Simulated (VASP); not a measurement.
# SrTiO3 (I4/mcm) in VASP: single point with PBEsol

Aim: the single point of SrTiO3 with PBEsol.

Program: VASP 6.6.1. These are calculated values, not measurements. Logs are shortened: lines on timing, memory, paths and dates and some standing lists are left out, and cuts for length are marked.

## 1. The cell of the first run

Symmetry: I4/mcm, No. 140, tetragonal system. The conventional cell has a = 5.511 Å, b = 5.511 Å, c = 7.796 Å, α = 90.00°, β = 90.00°, γ = 90.00°. Sr (site symmetry -42m) has 12 O at 2.73 to 2.78 Å and 8 Ti at 3.38 Å within 3.6 Å. Within 2.6 Å of Ti (site symmetry 4/m) lie 6 O at 1.95 Å. Within 2.6 Å of O (site symmetry 422) lie 2 Ti at 1.95 Å. Within 2.6 Å of O (site symmetry m2m) lie 2 Ti at 1.95 Å.

## 2. Single point, PBEsol, collinear spin

Contents of INCAR:

```
SYSTEM = SrTiO3
ALGO = Normal ; EDIFF = 1E-6
ENCUT = 520 ; GGA = PS
ISIF = 2 ; ISMEAR = 0
ISPIN = 2 ; LASPH = .TRUE.
LCHARG = .FALSE. ; LMAXMIX = 4
LORBIT = 11 ; LREAL = .FALSE.
LWAVE = .FALSE. ; MAGMOM = 0 0 1 1 0 0 0 0 0 0
NBANDS = 55 ; NELM = 150
PREC = Accurate ; SIGMA = 0.1
```

Contents of KPOINTS:

```
k-points
0
G
  6 6 6
  0 0 0
```

Contents of POSCAR:

```
SrTiO3
1.0
   -2.7555000000      2.7555000000      3.8980000000
    2.7555000000     -2.7555000000      3.8980000000
    2.7555000000      2.7555000000     -3.8980000000
Sr Ti O
2 2 6
Direct
    0.7500000000      0.2500000000      0.5000000000
    0.2500000000      0.7500000000      0.5000000000
    0.0000000000      0.0000000000      0.0000000000
    0.5000000000      0.5000000000      0.0000000000
    0.2500000000      0.2500000000      0.0000000000
    0.7500000000      0.7500000000      0.0000000000
    0.7451000000      0.2451000000      0.9902000000
    0.2451000000      0.2549000000      0.5000000000
    0.2549000000      0.7549000000      0.0098000000
    0.7549000000      0.7451000000      0.5000000000
```

Potentials or basis: VASP PAW PBE potentials, release 64 (Sr_sv, Ti_sv, O).

On the command line:

```console
$ cat potpaw_PBE.64/Sr_sv/POTCAR potpaw_PBE.64/Ti_sv/POTCAR potpaw_PBE.64/O/POTCAR > POTCAR
$ mpirun -np 1 vasp_std > vasp.out
```

OUTCAR:

```text
SYSTEM = SrTiO3
   EDIFF = 1E-6
   ENCUT = 520
   GGA = PS
   ISIF = 2
   ISMEAR = 0
   ISPIN = 2
   LASPH = .TRUE.
   LORBIT = 11
   LREAL = .FALSE.
   NELM = 150
   PREC = Accurate

 ion  position               nearest neighbor table
   1  0.750  0.250  0.500-   8 2.73   9 2.73  10 2.73   7 2.73   5 2.76   6 2.76   6 2.76   5 2.76
                             7 2.78   9 2.78   8 2.78  10 2.78   4 3.38   3 3.38   4 3.38   4 3.38
   2  0.250  0.750  0.500-   7 2.73   8 2.73  10 2.73   9 2.73   5 2.76   6 2.76   5 2.76   6 2.76
                             9 2.78   8 2.78  10 2.78   7 2.78   4 3.38   3 3.38   4 3.38   3 3.38
   3  0.000  0.000  0.000-   7 1.95   8 1.95   9 1.95  10 1.95   5 1.95   6 1.95   1 3.38   2 3.38
                             1 3.38   1 3.38   2 3.38   2 3.38   1 3.38   2 3.38
   4  0.500  0.500  0.000-   7 1.95   9 1.95  10 1.95   8 1.95   5 1.95   6 1.95   1 3.38   2 3.38
                             2 3.38   1 3.38   2 3.38   1 3.38   2 3.38   1 3.38
   5  0.250  0.250  0.000-   3 1.95   4 1.95   1 2.76   2 2.76   2 2.76   1 2.76
   6  0.750  0.750  0.000-   3 1.95   4 1.95   1 2.76   2 2.76   1 2.76   2 2.76
   7  0.745  0.245  0.990-   3 1.95   4 1.95   2 2.73   1 2.73   1 2.78   2 2.78
   8  0.245  0.255  0.500-   4 1.95   3 1.95   1 2.73   2 2.73   1 2.78   2 2.78
   9  0.255  0.755  0.010-   3 1.95   4 1.95   1 2.73   2 2.73   2 2.78   1 2.78
  10  0.755  0.745  0.500-   3 1.95   4 1.95   1 2.73   2 2.73   1 2.78   2 2.78

  LATTYP: Found a body centered tetragonal cell.
 ALAT       =     5.5110000000
 C/A-ratio  =     1.4146252949

  Lattice vectors:

 A1 = (  -2.7555000000,   2.7555000000,   3.8980000000)
 A2 = (   2.7555000000,  -2.7555000000,   3.8980000000)
 A3 = (   2.7555000000,   2.7555000000,  -3.8980000000)

Analysis of symmetry for initial positions (statically):
=====================================================================
 Subroutine PRICEL returns:
 Original cell was already a primitive cell.

 Routine SETGRP: Setting up the symmetry group for a
 body centered tetragonal supercell.

 Subroutine GETGRP returns: Found 16 space group operations
 (whereof  8 operations were pure point group operations)
 out of a pool of 16 trial point group operations.

The static configuration has the point symmetry C_4h.
 The point group associated with its full space group is D_4h.

Analysis of symmetry for dynamics (positions and initial velocities):
=====================================================================
 Subroutine PRICEL returns:
 Original cell was already a primitive cell.

 Routine SETGRP: Setting up the symmetry group for a
 body centered tetragonal supercell.

 Subroutine GETGRP returns: Found 16 space group operations
 (whereof  8 operations were pure point group operations)
 out of a pool of 16 trial point group operations.

The dynamic configuration has the point symmetry C_4h.
 The point group associated with its full space group is D_4h.

Analysis of structural, dynamic, and magnetic symmetry:
=====================================================================
 Subroutine PRICEL returns:
 Original cell was already a primitive cell.

 Routine SETGRP: Setting up the symmetry group for a
 body centered tetragonal supercell.

 Subroutine GETGRP returns: Found 16 space group operations
 (whereof  8 operations were pure point group operations)
 out of a pool of 16 trial point group operations.

The overall configuration has the point symmetry C_4h.
 The point group associated with its full space group is D_4h.

 Subroutine INISYM returns: Found 16 space group operations
 (whereof  8 operations are pure point group operations),
 and found     1 'primitive' translations

----------------------------------------------------------------------------------------

                                     Primitive cell

  volume of cell :     118.3866

  direct lattice vectors                    reciprocal lattice vectors
    -2.755500000  2.755500000  3.898000000     0.000000000  0.181455271  0.128270908
     2.755500000 -2.755500000  3.898000000     0.181455271  0.000000000  0.128270908
     2.755500000  2.755500000 -3.898000000     0.181455271  0.181455271  0.000000000

  length of vectors
     5.511802291  5.511802291  5.511802291     0.222214854  0.222214854  0.256616506

  position of ions in fractional coordinates (direct lattice)
     0.750000000  0.250000000  0.500000000
[... 93 lines left out ...]
   NELM   =    150;   NELMIN=  2; NELMDL= -5     # of ELM steps
   EDIFF  = 0.1E-05   stopping-criterion for ELM
   LREAL  =      F    real-space projection
   EDIFFG = 0.1E-04   stopping-criterion for IOM
   NSW    =      0    number of steps for IOM
   IBRION =     -1    ionic relax: 0-MD 1-quasi-New 2-CG
   NFREE  =      0    steps in history (QN), initial steepest desc. (CG)
   ISIF   =      2    stress and relaxation
   ISYM   =      2    0-nonsym 1-usesym 2-fastsym
   POTIM  = 0.5000    time-step for ionic-motion
   TEBEG  =    0.0;   TEEND  =   0.0 temperature during run
   PSTRESS=    0.0 pullay stress
   NELECT =      80.0000    total number of electrons
   NUPDOWN=      -1.0000    fix difference up-down
   EMIN   =  10.00;   EMAX   =-10.00  energy-range for DOS
   EFERMI =   0.00;   METHOD = LEGACY
   ISMEAR =     0;   SIGMA  =   0.10  broadening in eV -4-tet -1-fermi 0-gaus
   EFERMI_NEDOS =   21; number of points for ismear=-14 and -15
   IALGO  =     38    algorithm
   IMIX   =      4    mixing-type and parameters
     AMIX     =   0.40;   BMIX     =  1.00
     AMIX_MAG =   1.60;   BMIX_MAG =  1.00
  volume/ion in A,a.u.               =      11.84        79.89
  Fermi-wavevector in a.u.,A,eV,Ry     =   1.436605  2.714789 28.080152  2.063833
  Thomas-Fermi vector in A             =   2.555774
   LORBIT       =     11    0 simple, 1 ext, 2 COOP (PROOUT), +10 PAW based schemes
   GGA     = PS    functional components
   LHFCALC =     F    Hartree Fock is set to
   AEXX    =    0.0000 exact exchange contribution
   IVDW    =     0    specifies the selected vdW correction
   LEPSILON=     F    determine dielectric tensor
   LRPA    =     F    only Hartree local field effects (RPA)
 spin polarized calculation
 Gauss-broadening in eV      SIGMA  =   0.10
  energy-cutoff  :      520.00
  volume of cell :      118.39
 maximum number of plane-waves:      3250
 NGX is ok and might be reduce to    42

 number of electron      80.0000002 magnetization       0.0001502

 number of electron      80.0000002 magnetization      -0.0000476

 Free energy of the ion-electron system (eV)
  ---------------------------------------------------
  ext. energy  EPLUGINS =         0.00000000
  ---------------------------------------------------
  free energy    TOTEN  =       -84.03419560 eV

  energy without entropy =      -84.03419560  energy(sigma->0) =      -84.03419560

 E-fermi :   4.5265     XC(G=0): -11.5717

 val. band max:        4.0688944147   @ k =   0.0000   0.0000   0.0000
 cond. band min:       5.8861047606   @ k =   0.0000   0.0000   0.0000
 fundamental gap:      1.8172103459
 Fermi energy:         4.5265095329

 spin component 1

 k-point     1 :       0.0000    0.0000    0.0000
  band No.  band energies     occupation
      1     -52.1040      1.00000
      2     -52.0991      1.00000
      3     -28.5488      1.00000
      4     -28.5386      1.00000
      5     -28.5386      1.00000
      6     -28.5386      1.00000
[... 1309 lines left out ...]
     51      10.9251      0.00000
     52      11.5967      0.00000

 [... further k-points ...]

 spin component 2

 k-point     1 :       0.0000    0.0000    0.0000
  band No.  band energies     occupation
      1     -52.1041      1.00000
      2     -52.0992      1.00000
      3     -28.5489      1.00000
      4     -28.5387      1.00000
      5     -28.5387      1.00000
      6     -28.5386      1.00000
[... 1309 lines left out ...]
     51      10.9250      0.00000
     52      11.5966      0.00000

 [... further k-points ...]

 [bands above 52 left out]

------------------------ aborting loop because EDIFF is reached ----------------------------------------

  FORCE on cell =-STRESS in cart. coord.  units (eV):
  Direction    XX          YY          ZZ          XY          YZ          ZX
  --------------------------------------------------------------------------------------
  -------------------------------------------------------------------------------------
  Total       -0.1620413     -0.1620413     -0.1707673      0.0000000     -0.0000000      0.0000000
  in kB       -2.1929744     -2.1929744     -2.3110678      0.0000000     -0.0000000      0.0000000
  external PRESSURE =      -2.2323388 kB  Pullay stress =       0.0000000 kB

 VOLUME and BASIS-vectors are now :
 -----------------------------------------------------------------------------
  energy-cutoff  :      520.00
  volume of cell :      118.39
      direct lattice vectors                 reciprocal lattice vectors
    -2.755500000  2.755500000  3.898000000     0.000000000  0.181455271  0.128270908
     2.755500000 -2.755500000  3.898000000     0.181455271  0.000000000  0.128270908
     2.755500000  2.755500000 -3.898000000     0.181455271  0.181455271  0.000000000

 POSITION                                       TOTAL-FORCE (eV/Angst)
 -----------------------------------------------------------------------------------
     -0.00000      2.75550      1.94900         0.000000      0.000000      0.000000
      2.75550     -0.00000      1.94900         0.000000      0.000000      0.000000
      0.00000      0.00000      0.00000         0.000000      0.000000      0.000000
      0.00000      0.00000      3.89800         0.000000      0.000000      0.000000
      0.00000      0.00000      1.94900         0.000000     -0.000000      0.000000
      0.00000      0.00000      5.84700         0.000000     -0.000000      0.000000
      1.35075      4.10625      0.00000        -0.009228     -0.009228      0.000000
      1.40475      1.35075      0.00000         0.009228     -0.009228      0.000000
      1.40475     -1.35075      3.89800         0.009228      0.009228     -0.000000
      1.35075      1.40475      3.89800        -0.009228      0.009228      0.000000
 -----------------------------------------------------------------------------------
    total drift:                               -0.000000      0.000000      0.000000

  FREE ENERGIE OF THE ION-ELECTRON SYSTEM (eV)
  ---------------------------------------------------
  free  energy   TOTEN  =       -84.0341955960 eV

  energy  without entropy=      -84.0341955960  energy(sigma->0) =      -84.03419560

 total charge

# of ion       s       p       d       tot
------------------------------------------
    1        1.997   5.762   0.208   7.967
    2        1.997   5.762   0.208   7.967
    3        2.236   6.330   1.780  10.346
    4        2.236   6.330   1.780  10.346
    5        1.560   3.475   0.000   5.034
    6        1.560   3.475   0.000   5.034
    7        1.560   3.475   0.000   5.034
    8        1.560   3.475   0.000   5.034
    9        1.560   3.475   0.000   5.034
   10        1.560   3.475   0.000   5.034
--------------------------------------------------
tot         17.824  45.033   3.976  66.833

 magnetization (x)

# of ion       s       p       d       tot
------------------------------------------
    1        0.000   0.000  -0.000   0.000
    2        0.000   0.000  -0.000   0.000
    3        0.000  -0.000  -0.000  -0.000
    4        0.000  -0.000  -0.000  -0.000
    5       -0.000   0.000   0.000   0.000
    6       -0.000   0.000   0.000   0.000
    7        0.000   0.000   0.000   0.000
    8        0.000   0.000   0.000   0.000
    9        0.000   0.000   0.000   0.000
   10        0.000   0.000   0.000   0.000
--------------------------------------------------
tot          0.000   0.000  -0.000  -0.000
```

It took 11 min on 1 thread of Intel Xeon 8481C, shared host; peak memory 0.51 GiB.

What came out:

| Item | Value |
| --- | --- |
| Free energy | -84.0342 eV |
| Pressure | -0.2 GPa |
| Largest force | 0.013 eV/Å |
| Band gap on the k mesh | 1.82 eV |
| Net moment | 0.00 μB per cell |
| Valence electrons inside the program's atomic spheres | Sr 7.97; Ti 10.35; O 5.03 |

Forces in eV/Å, atoms in the order of the input:
```
Sr   0.000  0.000  0.000
Sr   0.000  0.000  0.000
Ti   0.000  0.000  0.000
Ti   0.000  0.000  0.000
O    0.000  0.000  0.000
O    0.000  0.000  0.000
O   -0.009 -0.009  0.000
O    0.009 -0.009  0.000
O    0.009  0.009  0.000
O   -0.009  0.009  0.000
```

Levels at points of the mesh, in eV from the valence-band top:
Spin up:
| k point | band 38 | band 39 | band 40 | band 41 | band 42 | band 43 |
| --- | --- | --- | --- | --- | --- | --- |
| (0.00, 0.00, 0.00) | -0.01 | 0.00 | 0.00 | 1.82 | 1.82 | 1.82 |
| (0.50, 0.00, 0.00) | -0.93 | -0.63 | -0.63 | 3.35 | 3.35 | 3.40 |
| (0.50, 0.50, 0.00) | -0.74 | -0.74 | -0.09 | 2.00 | 3.81 | 3.81 |
| (0.50, 0.50, 0.50) | -0.73 | -0.73 | -0.09 | 2.00 | 3.79 | 3.79 |
Spin down:
```csv
k point,band 37,band 38,band 39,band 40,band 41,band 42,band 43,band 44
"(0.00, 0.00, 0.00)",-0.35,-0.01,0.00,0.00,1.82,1.82,1.82,4.35
"(0.50, 0.00, 0.00)",-0.93,-0.93,-0.63,-0.63,3.35,3.35,3.40,3.40
"(0.50, 0.50, 0.00)",-1.59,-0.74,-0.74,-0.09,2.00,3.81,3.81,3.82
"(0.50, 0.50, 0.50)",-1.59,-0.73,-0.73,-0.09,2.00,3.79,3.79,3.84
```

Caveat: the PAW data sets were made with another functional, which shifts forces and pressure a little.
